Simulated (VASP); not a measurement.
# LaWO4 (P1) in VASP: single point with PBE

Aim: the single point of LaWO4 with PBE.

Program: VASP 6.6.1. These are calculated values, not measurements. Logs are shortened: lines on timing, memory, paths and dates and some standing lists are left out, and cuts for length are marked.

### Step 1. The cell of the first run

The typed cell holds 12 atoms: a = 5.566 Å, b = 5.569 Å, c = 7.301 Å, α = 67.56°, β = 67.59°, γ = 89.99°.

### Step 2. Single point, PBE

The input, INCAR:

```
ALGO = Normal
EDIFF = 1E-6
ENCUT = 1000
GGA = PE
GGA_COMPAT = F
ISIF = 2
ISMEAR = 0
LASPH = T
LCHARG = F
LMAXMIX = 6
LREAL = F
LWAVE = F
NBANDS = 61
NELM = 200
PREC = Accurate
SIGMA = 0.1
```

The input, KPOINTS:

```
k-points
0
Gamma
  3 3 3
```

The input, POSCAR:

```
LaWO4
1.0
    0.0005830000      5.5662100000      0.0002200000
    5.5688450000      0.0005830000     -0.0010490000
    2.7858720000      2.7831540000     -6.1477960000
W La O
2 2 8
Direct
    0.3760946167      0.1253199873      0.7497534531
    0.6305016813      0.8771368751      0.2480685100
    0.8721605931      0.6263161722      0.7413552547
    0.1244658317      0.3907522555      0.2496165265
    0.2104559595      0.3542608540      0.5949665019
    0.8148266830      0.2223815253      0.1099302878
    0.6814215095      0.0202647617      0.6064935556
    0.5399807381      0.7003205347      0.1093283121
    0.7717554554      0.6194310451      0.4207690045
    0.1283355818      0.8241269487      0.9150872483
    0.3003830376      0.9587931046      0.3891591898
    0.4091944859      0.3282157237      0.8983578382
```

Potentials or basis: VASP PAW PBE potentials, release 64 (W_sv, La, O_h).

Run with:

```sh
cat potpaw_PBE.64/W_sv/POTCAR potpaw_PBE.64/La/POTCAR potpaw_PBE.64/O_h/POTCAR > POTCAR
mpirun -np 1 vasp_std > vasp.out
```

OUTCAR:

```text
EDIFF = 1E-6
   ENCUT = 1000
   GGA = PE
   ISIF = 2
   ISMEAR = 0
   LASPH = T
   LREAL = F
   NELM = 200
   PREC = Accurate

 ion  position               nearest neighbor table
   1  0.376  0.125  0.750-  10 1.83   7 1.85   5 1.86  12 1.89
   2  0.631  0.877  0.248-   8 1.84   6 1.87  11 1.89   9 1.91
   3  0.872  0.626  0.741-   7 2.46   5 2.59
   4  0.124  0.391  0.250-   8 2.49   9 2.53  11 2.58
   5  0.210  0.354  0.595-   1 1.86   3 2.59
   6  0.815  0.222  0.110-   2 1.87
   7  0.681  0.020  0.606-   1 1.85   3 2.46
   8  0.540  0.700  0.109-   2 1.84   4 2.49
   9  0.772  0.619  0.421-   2 1.91   4 2.53
  10  0.128  0.824  0.915-   1 1.83
  11  0.300  0.959  0.389-   2 1.89   4 2.58
  12  0.409  0.328  0.898-   1 1.89

  LATTYP: Found a triclinic cell.
 ALAT       =     5.5688451293
 B/A-ratio  =     1.4140270500
 C/A-ratio  =     1.3106199482
 COS(alpha) =     0.0000778683
 COS(beta)  =     0.3811016785
 COS(gamma) =     0.7073480823

  Lattice vectors:

 A1 = (   5.5688450000,   0.0005830000,  -0.0010490000)
 A2 = (   5.5694280000,   5.5667930000,  -0.0008290000)
 A3 = (   2.7829730000,  -2.7825710000,   6.1467470000)

Analysis of symmetry for initial positions (statically):
=====================================================================
 Subroutine PRICEL returns:
 Original cell was already a primitive cell.

 Routine SETGRP: Setting up the symmetry group for a
 triclinic supercell.

 Subroutine GETGRP returns: Found  1 space group operations
 (whereof  1 operations were pure point group operations)
 out of a pool of  2 trial point group operations.

The static configuration has the point symmetry C_1 .

Analysis of symmetry for dynamics (positions and initial velocities):
=====================================================================
 Subroutine PRICEL returns:
 Original cell was already a primitive cell.

 Routine SETGRP: Setting up the symmetry group for a
 triclinic supercell.

 Subroutine GETGRP returns: Found  1 space group operations
 (whereof  1 operations were pure point group operations)
 out of a pool of  2 trial point group operations.

The dynamic configuration has the point symmetry C_1 .
[... 113 lines left out ...]
   NFREE  =      0    steps in history (QN), initial steepest desc. (CG)
   ISIF   =      2    stress and relaxation
   ISYM   =      2    0-nonsym 1-usesym 2-fastsym
   POTIM  = 0.5000    time-step for ionic-motion
   TEBEG  =    0.0;   TEEND  =   0.0 temperature during run
   PSTRESS=    0.0 pullay stress
   NELECT =      98.0000    total number of electrons
   NUPDOWN=      -1.0000    fix difference up-down
   EMIN   =  10.00;   EMAX   =-10.00  energy-range for DOS
   EFERMI =   0.00;   METHOD = LEGACY
   ISMEAR =     0;   SIGMA  =   0.10  broadening in eV -4-tet -1-fermi 0-gaus
   EFERMI_NEDOS =   21; number of points for ismear=-14 and -15
   IALGO  =     38    algorithm
   IMIX   =      4    mixing-type and parameters
     AMIX     =   0.40;   BMIX     =  1.00
     AMIX_MAG =   1.60;   BMIX_MAG =  1.00
  volume/ion in A,a.u.               =      15.88       107.16
  Fermi-wavevector in a.u.,A,eV,Ry     =   1.311632  2.478624 23.407160  1.720378
  Thomas-Fermi vector in A             =   2.442080
   LORBIT       =      0    0 simple, 1 ext, 2 COOP (PROOUT), +10 PAW based schemes
   GGA     = PE    functional components
   LHFCALC =     F    Hartree Fock is set to
   AEXX    =    0.0000 exact exchange contribution
   IVDW    =     0    specifies the selected vdW correction
   LEPSILON=     F    determine dielectric tensor
   LRPA    =     F    only Hartree local field effects (RPA)
 non-spin polarized calculation
 Gauss-broadening in eV      SIGMA  =   0.10
  energy-cutoff  :     1000.00
  volume of cell :      190.55
 maximum number of plane-waves:     13716
 NGX is ok and might be reduce to    60
   NGX = 29   NGY = 29   NGZ = 37

 number of electron      98.0000000 magnetization

 Free energy of the ion-electron system (eV)
  ---------------------------------------------------
  ext. energy  EPLUGINS =         0.00000000
  ---------------------------------------------------
  free energy    TOTEN  =      -106.22035915 eV

  energy without entropy =     -106.15244131  energy(sigma->0) =     -106.18640023

 E-fermi :   7.4607     XC(G=0): -10.0437

 val. band max:        7.4602616495   @ k =   0.3333   0.3333  -0.0000
 cond. band min:       7.4868719681   @ k =  -0.3333   0.0000   0.3333
 fundamental gap:      0.0266103186
 Fermi energy:         7.4607427855

 k-point     1 :       0.0000    0.0000    0.0000
  band No.  band energies     occupation
      1     -69.4981      2.00000
      2     -69.3431      2.00000
      3     -33.9488      2.00000
      4     -33.8764      2.00000
      5     -33.8371      2.00000
      6     -33.7234      2.00000
[... 885 lines left out ...]
     60       8.4712      0.00000
     61       8.5174      0.00000

------------------------ aborting loop because EDIFF is reached ----------------------------------------

  FORCE on cell =-STRESS in cart. coord.  units (eV):
  Direction    XX          YY          ZZ          XY          YZ          ZX
  --------------------------------------------------------------------------------------
  -------------------------------------------------------------------------------------
  Total       -8.4807602     -7.1492146     -8.9165377      1.1922351      0.4075564      0.0605061
  in kB      -71.3067272    -60.1110137    -74.9707700     10.0243822      3.4267579      0.5087390
  external PRESSURE =     -68.7961703 kB  Pullay stress =       0.0000000 kB

 VOLUME and BASIS-vectors are now :
 -----------------------------------------------------------------------------
  energy-cutoff  :     1000.00
  volume of cell :      190.55
      direct lattice vectors                 reciprocal lattice vectors
     0.000583000  5.566210000  0.000220000    -0.000003488  0.179652243  0.081328356
     5.568845000  0.000583000 -0.001049000     0.179585779 -0.000022026  0.081369273
     2.785872000  2.783154000 -6.147796000    -0.000030643  0.000006433 -0.162670893

 POSITION                                       TOTAL-FORCE (eV/Angst)
 -----------------------------------------------------------------------------------
      2.78682      4.18017     -4.60938         1.743110     -0.135341     -0.094173
      5.57609      4.20043     -1.52586         0.728834     -0.469284     -0.802368
      5.55369      6.91830     -4.55817        -0.092482      0.023222     -0.288318
      2.87151      1.38775     -1.53497        -0.428450      0.053571      0.066068
      3.63045      2.82753     -3.65806        -0.128487     -0.703201      0.131705
      1.54513      4.84158     -0.67588        -0.275868      0.553276     -0.005527
      1.80286      5.48091     -3.72847         0.087147      0.552632      0.060360
      4.20487      3.31033     -0.67274        -0.376111     -0.382121      0.459146
      4.62217      5.46718     -2.58728         0.267560      0.458820      0.569751
      7.13883      3.26165     -5.62661        -0.682049     -0.375286     -0.310162
      6.42369      2.75564     -2.39341        -0.212548     -0.171712     -0.074775
      4.33073      4.77812     -5.52317        -0.630656      0.595422      0.288293
 -----------------------------------------------------------------------------------
    total drift:                               -0.000130     -0.000946     -0.000087

  FREE ENERGIE OF THE ION-ELECTRON SYSTEM (eV)
  ---------------------------------------------------
  free  energy   TOTEN  =      -106.2203591492 eV

  energy  without entropy=     -106.1524413129  energy(sigma->0) =     -106.18640023
```

OSZICAR:

```text
N       E                     dE             d eps       ncg     rms          rms(c)
DAV:   1     0.178730710547E+04    0.17873E+04   -0.64051E+04  2054   0.363E+03
DAV:   2     0.450033386991E+03   -0.13373E+04   -0.12698E+04  1844   0.823E+02
DAV:   3     0.424890302689E+02   -0.40754E+03   -0.37539E+03  2133   0.318E+02
[... 18 lines left out ...]
DAV:  22    -0.106220379701E+03    0.85118E-05   -0.12960E-04  2888   0.514E-02    0.446E-02
DAV:  23    -0.106220364045E+03    0.15656E-04   -0.77778E-05  2848   0.266E-02    0.159E-02
DAV:  24    -0.106220360992E+03    0.30524E-05   -0.15289E-05  2480   0.198E-02    0.102E-02
DAV:  25    -0.106220359894E+03    0.10979E-05   -0.45292E-06  1544   0.121E-02    0.656E-03
DAV:  26    -0.106220359149E+03    0.74526E-06   -0.49204E-06  1656   0.143E-02
   1 F= -.10622036E+03 E0= -.10618640E+03  d E =-.679178E-01
```

It took 21 min on 1 thread of Intel Xeon Platinum 8259CL at 2.50GHz (Skylake/Cascade Lake), shared host; peak memory 0.88 GiB.

Results:

```yaml
Free_energy: -106.2204 eV
Pressure: -6.9 GPa
Largest_force: 1.751 eV/Å
Band_gap_on_the_k_mesh: zero (bands 49 and 50 overlap by 0.20 eV)
```

Forces in eV/Å, atoms in the order of the input:
```
W    1.743 -0.135 -0.094
W    0.729 -0.469 -0.802
La  -0.092  0.023 -0.288
La  -0.428  0.054  0.066
O   -0.128 -0.703  0.132
O   -0.276  0.553 -0.006
O    0.087  0.553  0.060
O   -0.376 -0.382  0.459
O    0.268  0.459  0.570
O   -0.682 -0.375 -0.310
O   -0.213 -0.172 -0.075
O   -0.631  0.595  0.288
```

Caveat: the k points lie up to 0.41 Å⁻¹ apart; spin-orbit coupling is left out, which moves the levels of the heavy elements; forces of over 1 eV/Å act on the atoms, so gaps and moduli don't describe the material at rest.

The gap in the log of VASP goes by the Fermi energy; the results here count the filled bands.